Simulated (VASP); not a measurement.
Set up this calculation in VASP 6.6.1, as the native input.

| Property | Result |
| --- | --- |
| Task | relaxation of cell and atoms |
| Functional | PBE |
| Potentials or basis | VASP PAW PBE potentials, release 64 (Sc_sv, F) |
| Cutoff | 600 eV |
| k mesh | 4 × 4 × 4 |
| Occupations | gaussian, width 0.2 eV |
| Spin | no spin polarisation |
| Dipole correction | no |
| Further INCAR settings | ALGO = Normal; EDIFF = 1e-07; IBRION = 2; EDIFFG = -0.08; NSW = 36; ISIF = 3 |

The structure of ScF6 lies in POSCAR:

```
ScF6
1.0
   -2.7600000000      2.7600000000      2.7600000000
    2.7600000000     -2.7600000000      2.7600000000
    2.7600000000      2.7600000000     -2.7600000000
Sc F
1 6
Direct
    0.0000000000      0.0000000000      0.0000000000
    0.3500000000      0.0000000000      0.3500000000
    0.6500000000      0.0000000000      0.6500000000
    0.3500000000      0.3500000000      0.0000000000
    0.6500000000      0.6500000000      0.0000000000
    0.0000000000      0.6500000000      0.6500000000
    0.0000000000      0.3500000000      0.3500000000
```

These files were run (other wordings do the same):

INCAR

```
SYSTEM = ScF6
  PREC = Accurate
  ENCUT = 600
  EDIFF = 1E-7
  ISMEAR = 0
  SIGMA = 0.2
  LREAL = .False.
  LASPH = .True.
  NELM = 120
  ALGO = Normal
  ISIF = 3
  LWAVE = .False.
  LCHARG = .False.
  GGA = PE
  IBRION = 2
  NSW = 36
  EDIFFG = -0.08
  GGA_COMPAT = .False.
  NELMIN = 4
```

KPOINTS

```
Automatic mesh
0
Gamma
  4 4 4
  0 0 0
```

Potentials or basis: VASP PAW PBE potentials, release 64 (Sc_sv, F).

Run with:

```console
$ cat potpaw_PBE.64/Sc_sv/POTCAR potpaw_PBE.64/F/POTCAR > POTCAR
$ mpirun -np 1 vasp_std > vasp.out
```

It gave:

| Property | Result |
| --- | --- |
| Relaxed volume | 16.50 Å³/atom |
| Relaxed cell | a = 5.313 Å, b = 5.313 Å, c = 5.313 Å, α = 109.47°, β = 109.47°, γ = 109.47° |
| Space group after relaxing (to 0.1 Å) | Im-3m (No. 229) |
| Energy gained by relaxing | 201.5 meV/atom |
| Ionic steps | 7 |
| Pressure after relaxing | -0.3 GPa |
| Largest force after relaxing | 0.038 eV/Å |
| Band gap on the k mesh | zero (an odd number of electrons rules out a gap without spin polarisation) |

Caveat: the k points lie up to 0.36 Å⁻¹ apart in the final cell, too coarse for converged energies and pressures of a metal; the volume moved by over 15 % at a fixed basis, so the end points are rough; an odd number of electrons without spin polarisation forces a metal; a magnetic or distorted state may lie lower; the relaxation stopped at a loose force limit of 0.08 eV/Å, so its end isn't a converged minimum.

It took 6 min on 1 thread of Intel(R) Xeon(R) Processor (Emerald Rapids), on a shared host, peak memory 0.25 GiB.
